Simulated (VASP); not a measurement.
# Si4C3 (P3m1) in VASP: further runs, part 2 of 2

VASP 6.6.1. The steps go on from the part before.

### Step 4. Single point, PBE (10.42 Å³/atom)

This run uses another cell than the first one, of 10.42 Å³/atom.

INCAR reads:

```
SYSTEM = Si4C3
PREC = Accurate ; ENCUT = 520
EDIFF = 1E-6 ; ISMEAR = 0
SIGMA = 0.1 ; LREAL = .FALSE.
LASPH = .TRUE. ; NELM = 100
ALGO = Normal ; ISIF = 2
LWAVE = .FALSE. ; LCHARG = .FALSE.
GGA = PE ; NBANDS = 41
```

KPOINTS reads:

```
regular mesh
0
G
  12 12 2
  0 0 0
```

POSCAR reads:

```
Si4C3
1.0
    3.0120408178      0.0000000000      0.0000000000
   -1.5060204089      2.6085038654      0.0000000000
    0.0000000000      0.0000000000     18.5723398996
Si C
8 6
Direct
    0.6666666667      0.3333333333      0.2665146142
    0.3333333333      0.6666666667      0.1339238026
    0.0000000000      0.0000000000      1.0018459470
    0.3333333333      0.6666666667      0.7977930142
    0.6666666667      0.3333333333      0.6645341332
    0.0000000000      0.0000000000      0.3990355808
    0.3333333333      0.6666666667      0.5315075456
    0.3333333333      0.6666666667      0.9208084687
    0.3333333333      0.6666666667      0.2330792859
    0.0000000000      0.0000000000      0.1008995112
    0.6666666667      0.3333333333      0.7648153518
    0.3333333333      0.6666666667      0.6312369508
    0.6666666667      0.3333333333      0.3657900322
    0.0000000000      0.0000000000      0.4985157623
```

Potentials or basis: VASP PAW PBE potentials, release 64 (Si, C).

On the command line:

```sh
cat potpaw_PBE.64/Si/POTCAR potpaw_PBE.64/C/POTCAR > POTCAR
mpirun -np 1 vasp_std > vasp.out
```

OUTCAR:

```text
SYSTEM = Si4C3
   PREC = Accurate
   ENCUT = 520
   EDIFF = 1E-6
   ISMEAR = 0
   LREAL = .FALSE.
   LASPH = .TRUE.
   NELM = 100
   ISIF = 2
   GGA = PE

 ion  position               nearest neighbor table
   1  0.667  0.333  0.267-  13 1.84   9 1.85   9 1.85   9 1.85   6 3.01   6 3.01   6 3.01   2 3.01
                             2 3.01   2 3.01
   2  0.333  0.667  0.134-   9 1.84  10 1.84  10 1.84  10 1.84   3 3.01   3 3.01   3 3.01   1 3.01
                             1 3.01   1 3.01
   3  0.000  0.000  0.002-  10 1.84   8 2.30   8 2.30   8 2.30   2 3.01   2 3.01   2 3.01
   4  0.333  0.667  0.798-  11 1.84  11 1.84  11 1.84   8 2.28   5 3.02   5 3.02   5 3.02
   5  0.667  0.333  0.665-  12 1.85  12 1.85  12 1.85  11 1.86   7 3.02   7 3.02   7 3.02   4 3.02
                             4 3.02   4 3.02
   6  0.000  0.000  0.399-  13 1.85  13 1.85  13 1.85  14 1.85   7 3.01   7 3.01   7 3.01   1 3.01
                             1 3.01   1 3.01
   7  0.333  0.667  0.532-  14 1.84  14 1.84  14 1.84  12 1.85   6 3.01   6 3.01   6 3.01   5 3.02
                             5 3.02   5 3.02
   8  0.333  0.667  0.921-   4 2.28   3 2.30   3 2.30   3 2.30
   9  0.333  0.667  0.233-   2 1.84   1 1.85   1 1.85   1 1.85
  10  0.000  0.000  0.101-   3 1.84   2 1.84   2 1.84   2 1.84
  11  0.667  0.333  0.765-   4 1.84   4 1.84   4 1.84   5 1.86
  12  0.333  0.667  0.631-   5 1.85   5 1.85   5 1.85   7 1.85
  13  0.667  0.333  0.366-   1 1.84   6 1.85   6 1.85   6 1.85
  14  0.000  0.000  0.499-   7 1.84   7 1.84   7 1.84   6 1.85

  LATTYP: Found a hexagonal cell.
 ALAT       =     3.0120408178
 C/A-ratio  =     6.1660319441

  Lattice vectors:

 A1 = (   3.0120408178,   0.0000000000,   0.0000000000)
 A2 = (  -1.5060204089,   2.6085038654,   0.0000000000)
 A3 = (   0.0000000000,   0.0000000000,  18.5723398996)

Analysis of symmetry for initial positions (statically):
=====================================================================
 Subroutine PRICEL returns:
 Original cell was already a primitive cell.

 Routine SETGRP: Setting up the symmetry group for a
 hexagonal supercell.

 Subroutine GETGRP returns: Found  6 space group operations
[... 181 lines left out ...]

 Free energy of the ion-electron system (eV)
  ---------------------------------------------------
  ext. energy  EPLUGINS =         0.00000000
  ---------------------------------------------------
  free energy    TOTEN  =       -98.24552210 eV

  energy without entropy =      -98.23656491  energy(sigma->0) =      -98.24104350

 E-fermi :  10.5219     XC(G=0): -11.5050

 val. band max:       10.4913423686   @ k =   0.3333   0.0833   0.5000
 cond. band min:      10.5361825732   @ k =   0.3333   0.3333   0.0000
 fundamental gap:      0.0448402045
 Fermi energy:        10.5219094157

 k-point     1 :       0.0000    0.0000    0.0000
  band No.  band energies     occupation
      1      -7.1344      2.00000
      2      -6.8717      2.00000
      3      -6.3890      2.00000
      4      -5.6440      2.00000
      5      -4.9171      2.00000
      6      -3.8970      2.00000
[... 1021 lines left out ...]
     39      15.6102      0.00000
     40      15.7900      0.00000

 [... further k-points ...]

 [bands above 40 left out]

------------------------ aborting loop because EDIFF is reached ----------------------------------------

  FORCE on cell =-STRESS in cart. coord.  units (eV):
  Direction    XX          YY          ZZ          XY          YZ          ZX
  --------------------------------------------------------------------------------------
  -------------------------------------------------------------------------------------
  Total       17.4931389     17.4931389     17.4777668      0.0000000      0.0000000     -0.0000000
  in kB      192.0699249    192.0699248    191.9011433      0.0000000      0.0000000     -0.0000000
  external PRESSURE =     192.0136643 kB  Pullay stress =       0.0000000 kB

 VOLUME and BASIS-vectors are now :
 -----------------------------------------------------------------------------
  energy-cutoff  :      520.00
  volume of cell :      145.92
      direct lattice vectors                 reciprocal lattice vectors
     3.012040818  0.000000000  0.000000000     0.332000813  0.191680759  0.000000000
    -1.506020409  2.608503865  0.000000000     0.000000000  0.383361517  0.000000000
     0.000000000  0.000000000 18.572339900     0.000000000  0.000000000  0.053843512

 POSITION                                       TOTAL-FORCE (eV/Angst)
 -----------------------------------------------------------------------------------
      1.50602      0.86950      4.94980         0.000000     -0.000000     -0.008229
     -0.00000      1.73900      2.48728         0.000000     -0.000000     -0.008851
      0.00000      0.00000      0.03428        -0.000000     -0.000000     -0.008048
     -0.00000      1.73900     14.81688        -0.000000     -0.000000      0.003468
      1.50602      0.86950     12.34195        -0.000000     -0.000000      0.004280
      0.00000      0.00000      7.41102        -0.000000     -0.000000     -0.004327
     -0.00000      1.73900      9.87134         0.000000     -0.000000      0.000555
     -0.00000      1.73900     17.10157        -0.000000     -0.000000      0.010340
     -0.00000      1.73900      4.32883         0.000000     -0.000000      0.009437
      0.00000      0.00000      1.87394        -0.000000     -0.000000     -0.002303
      1.50602      0.86950     14.20441        -0.000000      0.000000     -0.005703
     -0.00000      1.73900     11.72355        -0.000000      0.000000     -0.000377
      1.50602      0.86950      6.79358        -0.000000     -0.000000      0.006774
      0.00000      0.00000      9.25860        -0.000000     -0.000000      0.002984
 -----------------------------------------------------------------------------------
    total drift:                                0.000000      0.000000     -0.000146

  FREE ENERGIE OF THE ION-ELECTRON SYSTEM (eV)
  ---------------------------------------------------
  free  energy   TOTEN  =       -98.2455220991 eV

  energy  without entropy=      -98.2365649083  energy(sigma->0) =      -98.24104350
```

OSZICAR:

```text
N       E                     dE             d eps       ncg     rms          rms(c)
DAV:   1     0.155668191723E+03    0.15567E+03   -0.25485E+04  3116   0.122E+03
DAV:   2    -0.953666733342E+02   -0.25103E+03   -0.23854E+03  3933   0.214E+02
DAV:   3    -0.110467108050E+03   -0.15100E+02   -0.14957E+02  3917   0.502E+01
DAV:   4    -0.110706316962E+03   -0.23921E+00   -0.23858E+00  4048   0.709E+00
DAV:   5    -0.110710253692E+03   -0.39367E-02   -0.39351E-02  4080   0.887E-01    0.239E+01
DAV:   6    -0.986302839950E+02    0.12080E+02   -0.35819E+01  3783   0.223E+01    0.113E+01
DAV:   7    -0.982905420198E+02    0.33974E+00   -0.59046E+00  3911   0.937E+00    0.483E+00
DAV:   8    -0.982593022478E+02    0.31240E-01   -0.48915E-01  3903   0.357E+00    0.209E+00
DAV:   9    -0.982449439797E+02    0.14358E-01   -0.99378E-02  4264   0.205E+00    0.452E-01
DAV:  10    -0.982453867186E+02   -0.44274E-03   -0.23071E-02  4063   0.904E-01    0.270E-01
DAV:  11    -0.982453727368E+02    0.13982E-04   -0.71250E-03  3848   0.385E-01    0.149E-01
DAV:  12    -0.982455095009E+02   -0.13676E-03   -0.76861E-04  4055   0.137E-01    0.843E-02
DAV:  13    -0.982455235035E+02   -0.14003E-04   -0.34391E-04  3848   0.839E-02    0.211E-02
DAV:  14    -0.982455230621E+02    0.44139E-06   -0.53479E-05  3800   0.355E-02    0.124E-02
DAV:  15    -0.982455220991E+02    0.96303E-06   -0.64628E-06  3904   0.123E-02
   1 F= -.98245522E+02 E0= -.98241044E+02  d E =-.895719E-02
```

It took 3.6 min on 1 thread of Intel Xeon Platinum 8259CL at 2.50GHz (Skylake/Cascade Lake), shared host; peak memory 0.35 GiB.

Results:

```
Free energy            : -98.2455 eV
Pressure               : 19.2 GPa
Largest force          : 0.010 eV/Å
Band gap on the k mesh : zero (bands 28 and 29 overlap by 4.09 eV)
```

Forces in eV/Å, atoms in the order of the input:
```
Si   0.000  0.000 -0.008
Si   0.000  0.000 -0.009
Si   0.000  0.000 -0.008
Si   0.000  0.000  0.003
Si   0.000  0.000  0.004
Si   0.000  0.000 -0.004
Si   0.000  0.000  0.001
Si   0.000  0.000  0.010
C    0.000  0.000  0.009
C    0.000  0.000 -0.002
C    0.000  0.000 -0.006
C    0.000  0.000  0.000
C    0.000  0.000  0.007
C    0.000  0.000  0.003
```

Levels at points of the mesh, in eV from the Fermi level:
```
           k point  band 26  band 27  band 28  band 29  band 30  band 31
(0.00, 0.00, 0.00)    -1.86     0.58     3.54     3.54     4.14     4.30
(0.50, 0.00, 0.00)    -3.47    -3.04    -0.70    -0.24     0.21     0.76
(0.00, 0.00, 0.50)    -1.86     0.64     3.54     3.54     4.14     4.30
(0.50, 0.00, 0.50)    -3.31    -3.05    -0.71    -0.07     0.21     0.36
```

Caveat: the cell stands under pressure.

### Step 5. Single point, PBE

INCAR reads:

```
PREC = Accurate
ENCUT = 600
EDIFF = 1E-6
ISMEAR = 0
SIGMA = 0.2
LREAL = F
LASPH = T
NELM = 120
ALGO = Normal
ISIF = 2
LWAVE = F
LCHARG = F
GGA = PE
NBANDS = 23
GGA_COMPAT = F
```

KPOINTS reads:

```
Automatic mesh
0
Gamma
  4 4 3
```

POSCAR reads:

```
Si4C3
1.0
    4.6482699237     -0.0000000032      0.0000000000
   -2.3241349591      4.0255198392      0.0000000000
    0.0000000000      0.0000000000      4.7635598717
Si C
4 3
Direct
    0.1693353278      0.8306646722      0.0809887556
    0.1693353278      0.3386706556      0.0809887556
    0.6613293444      0.8306646722      0.0809887556
    0.6666666667      0.3333333333      0.6488915714
    0.8885702390      0.1114297610      0.4459039572
    0.8885702390      0.7771404781      0.4459039572
    0.2228595219      0.1114297610      0.4459039572
```

On the command line:

```sh
cat potpaw_PBE.64/Si/POTCAR potpaw_PBE.64/C/POTCAR > POTCAR
mpirun -np 1 vasp_std > vasp.out
```

Run time: 41 s. Hardware: 1 thread of Intel Xeon 8481C, shared host; peak memory 0.23 GiB.

Results (log left out):

| Property | Result |
| --- | --- |
| Free energy | -42.2539 eV |
| Pressure | 0.1 GPa |
| Largest force | 0.098 eV/Å |
| Band gap on the k mesh | 0.19 eV (least direct gap 1.07 eV) |

Forces on the atoms (eV/Å):
```
Si   0.021 -0.012 -0.006
Si   0.000  0.025 -0.006
Si  -0.021 -0.012 -0.006
Si   0.000  0.000 -0.016
C   -0.084  0.049  0.011
C    0.000 -0.097  0.011
C    0.084  0.049  0.011
```

Stress tensor (GPa, compression positive):
```
 0.42  0.00  0.00
 0.00  0.42  0.00
 0.00  0.00 -0.39
```

Levels at points of the mesh, in eV from the valence-band top:
| k point | band 11 | band 12 | band 13 | band 14 | band 15 | band 16 | band 17 | band 18 |
| --- | --- | --- | --- | --- | --- | --- | --- | --- |
| (0.00, 0.00, 0.00) | -2.64 | -1.46 | -1.46 | -0.89 | 0.19 | 0.19 | 2.08 | 3.32 |
| (0.50, 0.00, 0.00) | -3.66 | -2.96 | -1.70 | -0.16 | 1.32 | 1.80 | 3.31 | 4.46 |

Caveat: the k points lie up to 0.44 Å⁻¹ apart.

### Step 6. Single point, PBE

INCAR reads:

```
PREC = Accurate ; ENCUT = 600
EDIFF = 1E-6 ; ISMEAR = 0
SIGMA = 0.1 ; LREAL = False
LASPH = True ; NELM = 120
ALGO = Normal ; ISIF = 2
LWAVE = False ; LCHARG = False
GGA = PE ; NBANDS = 41
GGA_COMPAT = False
```

KPOINTS reads:

```
regular mesh
0
Gamma
  6 6 1
```

POSCAR reads:

```
Si4C3
1.0
    3.1419000019      0.0000000000      0.0000000000
   -1.5709500010      2.7209652178      0.0000000000
    0.0000000000      0.0000000000     18.7812836832
Si C
8 6
Direct
    0.6666666667      0.3333333333      0.2644825299
    0.3333333333      0.6666666667      0.1307461699
    0.0000000000      0.0000000000      0.9971103912
    0.3333333333      0.6666666667      0.8002978152
    0.6666666667      0.3333333333      0.6657599061
    0.0000000000      0.0000000000      0.3981103987
    0.3333333333      0.6666666667      0.5316938175
    0.3333333333      0.6666666667      0.9266151484
    0.3333333333      0.6666666667      0.2310954547
    0.0000000000      0.0000000000      0.0977497421
    0.6666666667      0.3333333333      0.7685021423
    0.3333333333      0.6666666667      0.6335045997
    0.6666666667      0.3333333333      0.3652509553
    0.0000000000      0.0000000000      0.4993809290
```

Potentials or basis: VASP PAW PBE potentials, release 64 (Si, C).

On the command line:

```sh
cat potpaw_PBE.64/Si/POTCAR potpaw_PBE.64/C/POTCAR > POTCAR
mpirun -np 1 vasp_std > vasp.out
```

It took 100 s on 1 thread of Intel Xeon 8481C, shared host; peak memory 0.33 GiB.

The run converged. Its results:

| Property | Result |
| --- | --- |
| Free energy | -99.0269 eV |
| Pressure | -0.2 GPa |
| Largest force | 0.097 eV/Å |
| Band gap on the k mesh | zero (bands 28 and 29 overlap by 2.60 eV) |

Forces in eV/Å, atoms in the order of the input:
```
Si   0.000  0.000  0.012
Si   0.000  0.000 -0.004
Si   0.000  0.000 -0.097
Si   0.000  0.000  0.023
Si   0.000  0.000 -0.024
Si   0.000  0.000  0.001
Si   0.000  0.000 -0.003
Si   0.000  0.000  0.079
C    0.000  0.000 -0.003
C    0.000  0.000 -0.003
C    0.000  0.000  0.012
C    0.000  0.000  0.007
C    0.000  0.000 -0.009
C    0.000  0.000  0.007
```

Stress tensor (GPa, compression positive):
```
-0.17  0.00  0.00
 0.00 -0.17  0.00
 0.00  0.00 -0.35
```

Levels at points of the mesh, in eV from the Fermi level:
| k point | band 25 | band 26 | band 27 | band 28 | band 29 | band 30 | band 31 | band 32 |
| --- | --- | --- | --- | --- | --- | --- | --- | --- |
| (0.00, 0.00, 0.00) | -2.05 | -2.05 | 0.80 | 2.14 | 2.14 | 2.59 | 2.95 | 3.24 |
| (0.50, 0.00, 0.00) | -3.68 | -3.42 | -3.14 | -0.73 | -0.46 | -0.24 | 0.51 | 0.88 |

Caveat: the k points lie up to 0.38 Å⁻¹ apart, too coarse for converged energies and pressures of a metal.

### Step 7. Overview

```tsv
task	cell	k mesh	cutoff (eV)	smearing	gap on the mesh (eV)	pressure (GPa)	largest force (eV/Å)
single point	a = 3.142, b = 3.142, c = 18.781 Å, angles 90.0, 90.0, 120.0°, 14 atoms, atomic positions A	6 × 6 × 1	520	gaussian 0.2 eV	none	-0.1	0.01
relaxation of cell and atoms	relaxed from a = 3.256, b = 3.256, c = 18.521 Å, angles 90.0, 90.0, 120.0°, 14 atoms, atomic positions B	6 × 6 × 1	600	gaussian 0.2 eV	none	-0.1	0.04
single point	a = 3.012, b = 3.012, c = 18.572 Å, angles 90.0, 90.0, 120.0°, 14 atoms, atomic positions C	12 × 12 × 2	520	gaussian 0.1 eV	none	19.2	0.01
single point	a = 4.648, b = 4.648, c = 4.764 Å, angles 90.0, 90.0, 120.0°, 7 atoms, atomic positions D	4 × 4 × 3	600	gaussian 0.2 eV	0.19	0.1	0.10
single point	a = 3.142, b = 3.142, c = 18.781 Å, angles 90.0, 90.0, 120.0°, 14 atoms, atomic positions A	6 × 6 × 1	600	gaussian 0.1 eV	none	-0.2	0.10
```

Alike in all rows: level PBE; potentials or basis VASP PAW PBE potentials, release 64 (Si, C); no spin polarisation.

Caveats: some runs use coarse meshes; the relaxation stopped at a loose force limit of 0.08 eV/Å, so its end isn't a converged minimum (at least some runs); the cell stands under pressure (at least some runs).

Total energies depend on the potentials used, so only differences within one code and one set of settings carry meaning.

The gap in the log of VASP goes by the Fermi energy; the results here count the filled bands.